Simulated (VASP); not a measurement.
# VH (Pm-3m) in VASP: single point with PBE

Aim: the single point of VH with PBE.

All numbers are computed with VASP 6.6.1; they aren't measurements. Logs are shortened: lines on timing, memory, paths and dates and some standing lists are left out, and cuts for length are marked.

## 1. The cell of the first run

The structure is cubic, space group Pm-3m (No. 221). The conventional cell has a = 2.637 Å, b = 2.637 Å, c = 2.637 Å, α = 90.00°, β = 90.00°, γ = 90.00°. Within 3.0 Å of V (site symmetry m-3m) lie 8 H at 2.28 Å and 6 V at 2.64 Å. Within 3.0 Å of H (site symmetry m-3m) lie 8 V at 2.28 Å and 6 H at 2.64 Å.

## 2. Single point, PBE, collinear spin, antiferromagnetic start

File INCAR:

```
PREC = Accurate
ENCUT = 500
EDIFF = 1E-6
ISMEAR = -1
SIGMA = 0.1
LREAL = False
LASPH = True
NELM = 200
ALGO = Normal
ISIF = 2
LWAVE = False
LCHARG = False
ISPIN = 2
MAGMOM = 1.5 -1.5 0 0
LORBIT = 11
LMAXMIX = 4
GGA = PE
NBANDS = 26
GGA_COMPAT = False
```

File KPOINTS:

```
regular mesh
0
Gamma
  7 7 3
```

File POSCAR:

```
VH
1.0
    2.6372350000      0.0000000000      0.0000000000
    0.0000000000      2.6372350000      0.0000000000
    0.0000000000      0.0000000000      5.2744700000
V H
2 2
Direct
    0.0000000000      0.0000000000      0.0000000000
    0.0000000000      0.0000000000      0.5000000000
    0.5000000000      0.5000000000      0.2500000000
    0.5000000000      0.5000000000      0.7500000000
```

Potentials or basis: VASP PAW PBE potentials, release 64 (V_sv, H).

Run with:

```console
cat potpaw_PBE.64/V_sv/POTCAR potpaw_PBE.64/H/POTCAR > POTCAR
mpirun -np 1 vasp_std > vasp.out
```

OUTCAR:

```text
PREC = Accurate
   ENCUT = 500
   EDIFF = 1E-6
   ISMEAR = -1
   LREAL = False
   LASPH = True
   NELM = 200
   ISIF = 2
   ISPIN = 2
   LORBIT = 11
   GGA = PE

 ion  position               nearest neighbor table
   1  0.000  0.000  0.000-   2 2.64   2 2.64
   2  0.000  0.000  0.500-   1 2.64   1 2.64
   3  0.500  0.500  0.250-
   4  0.500  0.500  0.750-

  LATTYP: Found a simple tetragonal cell.
 ALAT       =     2.6372350000
 C/A-ratio  =     2.0000000000

  Lattice vectors:

 A1 = (   2.6372350000,   0.0000000000,   0.0000000000)
 A2 = (   0.0000000000,   2.6372350000,   0.0000000000)
 A3 = (   0.0000000000,   0.0000000000,   5.2744700000)

Analysis of symmetry for initial positions (statically):
=====================================================================
 Subroutine PRICEL returns following result:

  LATTYP: Found a simple cubic cell.
 ALAT       =     2.6372350000
[... 12 lines left out ...]
 Subroutine GETGRP returns: Found 16 space group operations
 (whereof 16 operations were pure point group operations)
 out of a pool of 16 trial point group operations.

The static configuration has the point symmetry D_4h.

Analysis of symmetry for dynamics (positions and initial velocities):
=====================================================================
 Subroutine PRICEL returns following result:

  LATTYP: Found a simple cubic cell.
 ALAT       =     2.6372350000
[... 12 lines left out ...]
 Subroutine GETGRP returns: Found 16 space group operations
 (whereof 16 operations were pure point group operations)
 out of a pool of 16 trial point group operations.

The dynamic configuration has the point symmetry D_4h.

Analysis of structural, dynamic, and magnetic symmetry:
=====================================================================
 Subroutine PRICEL returns following result:

  LATTYP: Found a simple cubic cell.
 ALAT       =     2.6372350000
[... 12 lines left out ...]
 Subroutine GETGRP returns: Found 16 space group operations
 (whereof 16 operations were pure point group operations)
 out of a pool of 16 trial point group operations.

The overall configuration has the point symmetry D_4h.

 Subroutine INISYM returns: Found 16 space group operations
 (whereof 16 operations are pure point group operations),
 and found     2 'primitive' translations

----------------------------------------------------------------------------------------

                                     Primitive cell

  volume of cell :      18.3420

  direct lattice vectors                    reciprocal lattice vectors
     2.637235000  0.000000000  0.000000000     0.379185018  0.000000000  0.000000000
     0.000000000  2.637235000  0.000000000     0.000000000  0.379185018  0.000000000
     0.000000000  0.000000000  2.637235000     0.000000000  0.000000000  0.379185018

  length of vectors
     2.637235000  2.637235000  2.637235000     0.379185018  0.379185018  0.379185018

  position of ions in fractional coordinates (direct lattice)
     0.000000000  0.000000000  0.000000000
     0.500000000  0.500000000  0.500000000

  ion indices of the primitive-cell ions
   primitive index   ion index
                 1           1
                 2           3

----------------------------------------------------------------------------------------

 KPOINTS: regular mesh

Automatic generation of k-mesh.
 Grid dimensions read from file:
 generate k-points for:    7    7    3

 Generating k-lattice:

  Cartesian coordinates                     Fractional coordinates (reciprocal lattice)
     0.054169288  0.000000000  0.000000000     0.142857143  0.000000000  0.000000000
     0.000000000  0.054169288  0.000000000     0.000000000  0.142857143  0.000000000
     0.000000000  0.000000000  0.063197503     0.000000000  0.000000000  0.333333333

  Length of vectors
     0.054169288  0.054169288  0.063197503

  Shift w.r.t. Gamma in fractional coordinates (k-lattice)
     0.000000000  0.000000000  0.000000000

 Subroutine IBZKPT returns following result:
 ===========================================

 Found     20 irreducible k-points:

 Following reciprocal coordinates:
            Coordinates               Weight
  0.000000  0.000000  0.000000      1.000000
  0.142857  0.000000  0.000000      4.000000
  0.285714  0.000000  0.000000      4.000000
  0.428571  0.000000  0.000000      4.000000
  0.142857  0.142857  0.000000      4.000000
  0.285714  0.142857  0.000000      8.000000
[... 12 lines left out ...]
  0.428571  0.285714  0.333333     16.000000
  0.428571  0.428571  0.333333      8.000000
   k-points           NKPTS =     20   k-points in BZ     NKDIM =     20   number of bands    NBANDS=     26
   number of dos      NEDOS =    301   number of ions     NIONS =      4
   total plane-waves  NPLWV =  16000
   dimension x,y,z NGX =    20 NGY =   20 NGZ =   40
   dimension x,y,z NGXF=    40 NGYF=   40 NGZF=   80
   ions per type =               2   2
   NGX,Y,Z   is equivalent  to a cutoff of  12.61, 12.61, 12.61 a.u.
   NGXF,Y,Z  is equivalent  to a cutoff of  25.22, 25.22, 25.22 a.u.
 SYSTEM =  unknown system
   PREC   = accura    normal or accurate (medium, high low for compatibility)
   ISTART =      0    job   : 0-new  1-cont  2-samecut
   ICHARG =      2    charge: 1-file 2-atom 10-const
   ISPIN  =      2    spin polarized calculation?
   LNONCOLLINEAR =      F non collinear calculations
   LSORBIT =      F    spin-orbit coupling
   LASPH  =      T    aspherical Exc in radial PAW
   ENCUT  =  500.0 eV  36.75 Ry    6.06 a.u.   4.81  4.81  9.62*2*pi/ulx,y,z
   NELM   =    200;   NELMIN=  2; NELMDL= -5     # of ELM steps
   EDIFF  = 0.1E-05   stopping-criterion for ELM
   LREAL  =      F    real-space projection
   EDIFFG = 0.1E-04   stopping-criterion for IOM
   NSW    =      0    number of steps for IOM
   IBRION =     -1    ionic relax: 0-MD 1-quasi-New 2-CG
   NFREE  =      0    steps in history (QN), initial steepest desc. (CG)
   ISIF   =      2    stress and relaxation
   ISYM   =      2    0-nonsym 1-usesym 2-fastsym
   POTIM  = 0.5000    time-step for ionic-motion
   TEBEG  =    0.0;   TEEND  =   0.0 temperature during run
   PSTRESS=    0.0 pullay stress
   NELECT =      28.0000    total number of electrons
   NUPDOWN=      -1.0000    fix difference up-down
   EMIN   =  10.00;   EMAX   =-10.00  energy-range for DOS
   EFERMI =   0.00;   METHOD = LEGACY
   ISMEAR =    -1;   SIGMA  =   0.10  broadening in eV -4-tet -1-fermi 0-gaus
   EFERMI_NEDOS =   21; number of points for ismear=-14 and -15
   IALGO  =     38    algorithm
   IMIX   =      4    mixing-type and parameters
     AMIX     =   0.40;   BMIX     =  1.00
     AMIX_MAG =   1.60;   BMIX_MAG =  1.00
  volume/ion in A,a.u.               =       9.17        61.89
  Fermi-wavevector in a.u.,A,eV,Ry     =   1.496128  2.827271 30.455257  2.238398
  Thomas-Fermi vector in A             =   2.608184
   LORBIT       =     11    0 simple, 1 ext, 2 COOP (PROOUT), +10 PAW based schemes
   GGA     = PE    functional components
   LHFCALC =     F    Hartree Fock is set to
   AEXX    =    0.0000 exact exchange contribution
   IVDW    =     0    specifies the selected vdW correction
   LEPSILON=     F    determine dielectric tensor
   LRPA    =     F    only Hartree local field effects (RPA)
 spin polarized calculation
  energy-cutoff  :      500.00
  volume of cell :       36.68
 maximum number of plane-waves:       948
 NGX is ok and might be reduce to    20
   NGX =  9   NGY =  9   NGZ = 19

 number of electron      28.0000033 magnetization      -0.0000000

 number of electron      28.0000033 magnetization       0.0000000

 Free energy of the ion-electron system (eV)
  ---------------------------------------------------
  ext. energy  EPLUGINS =         0.00000000
  ---------------------------------------------------
  free energy    TOTEN  =       -23.12500060 eV

  energy without entropy =      -23.00075763  energy(sigma->0) =      -23.06287911

 E-fermi :   8.0722     XC(G=0): -11.9376

 val. band max:        8.0510708614   @ k =   0.2857   0.0000   0.3333
 cond. band min:       8.0827150399   @ k =   0.1429   0.1429   0.0000
 fundamental gap:      0.0316441785
 Fermi energy:         8.0722057311

 spin component 1

 k-point     1 :       0.0000    0.0000    0.0000
  band No.  band energies     occupation
      1     -56.2340      1.00000
      2     -56.1606      1.00000
      3     -30.3479      1.00000
      4     -29.7900      1.00000
      5     -29.7860      1.00000
      6     -29.7860      1.00000
[... 569 lines left out ...]
     25      18.9726      0.00000
     26      19.7088      0.00000
 Fermi energy:         8.0722057311

 spin component 2

 k-point     1 :       0.0000    0.0000    0.0000
  band No.  band energies     occupation
      1     -56.2340      1.00000
      2     -56.1606      1.00000
      3     -30.3479      1.00000
      4     -29.7900      1.00000
      5     -29.7860      1.00000
      6     -29.7860      1.00000
[... 569 lines left out ...]
     25      18.9726      0.00000
     26      19.7088      0.00000

------------------------ aborting loop because EDIFF is reached ----------------------------------------

  FORCE on cell =-STRESS in cart. coord.  units (eV):
  Direction    XX          YY          ZZ          XY          YZ          ZX
  --------------------------------------------------------------------------------------
  -------------------------------------------------------------------------------------
  Total       -3.8758121     -3.8758121     -4.2967256      0.0000000      0.0000000      0.0000000
  in kB     -169.2765517   -169.2765517   -187.6599989      0.0000000      0.0000000      0.0000000
  external PRESSURE =    -175.4043674 kB  Pullay stress =       0.0000000 kB

 VOLUME and BASIS-vectors are now :
 -----------------------------------------------------------------------------
  energy-cutoff  :      500.00
  volume of cell :       36.68
      direct lattice vectors                 reciprocal lattice vectors
     2.637235000  0.000000000  0.000000000     0.379185018  0.000000000  0.000000000
     0.000000000  2.637235000  0.000000000     0.000000000  0.379185018  0.000000000
     0.000000000  0.000000000  5.274470000     0.000000000  0.000000000  0.189592509

 POSITION                                       TOTAL-FORCE (eV/Angst)
 -----------------------------------------------------------------------------------
      0.00000      0.00000      0.00000        -0.000000      0.000000      0.000000
      0.00000      0.00000      2.63723        -0.000000      0.000000      0.000000
      1.31862      1.31862      1.31862         0.000000     -0.000000     -0.000000
      1.31862      1.31862      3.95585         0.000000     -0.000000     -0.000000
 -----------------------------------------------------------------------------------
    total drift:                                0.000000      0.000000     -0.000000

  FREE ENERGIE OF THE ION-ELECTRON SYSTEM (eV)
  ---------------------------------------------------
  free  energy   TOTEN  =       -23.1250005957 eV

  energy  without entropy=      -23.0007576311  energy(sigma->0) =      -23.06287911

 total charge

# of ion       s       p       d       tot
------------------------------------------
    1        2.272   6.131   3.130  11.533
    2        2.272   6.131   3.130  11.533
    3        0.446   0.020   0.000   0.466
    4        0.446   0.020   0.000   0.466
--------------------------------------------------
tot          5.436  12.302   6.260  23.998

 magnetization (x)

# of ion       s       p       d       tot
------------------------------------------
    1        0.000   0.000   0.000   0.000
    2       -0.000  -0.000  -0.000  -0.000
    3        0.000   0.000   0.000   0.000
    4        0.000   0.000   0.000   0.000
--------------------------------------------------
tot          0.000   0.000   0.000   0.000
```

Run time: 29 s. Hardware: 1 thread of Intel Xeon 8481C, shared host; peak memory 0.16 GiB.

Results:

```
Free energy                                           : -23.1250 eV
Pressure                                              : -17.5 GPa
Band gap on the k mesh                                : zero (filled and empty bands overlap)
Net moment                                            : 0.00 μB per cell
Valence electrons inside the program's atomic spheres : V 11.53; H 0.47
```

Levels at points of the mesh, in eV from the Fermi level:
Spin up:
| k point | band 12 | band 13 | band 14 | band 15 | band 16 | band 17 |
| --- | --- | --- | --- | --- | --- | --- |
| (0.00, 0.00, 0.00) | -2.10 | -2.10 | -1.46 | 0.65 | 0.65 | 2.27 |
Spin down:
```tsv
k point	band 12	band 13	band 14	band 15	band 16	band 17
(0.00, 0.00, 0.00)	-2.10	-2.10	-1.46	0.65	0.65	2.27
```

Caveat: the k points lie up to 0.40 Å⁻¹ apart, too coarse for converged energies and pressures of a metal; the moments typed at the start vanished in this run.

The gap in the log of VASP goes by the Fermi energy; the results here count the filled bands.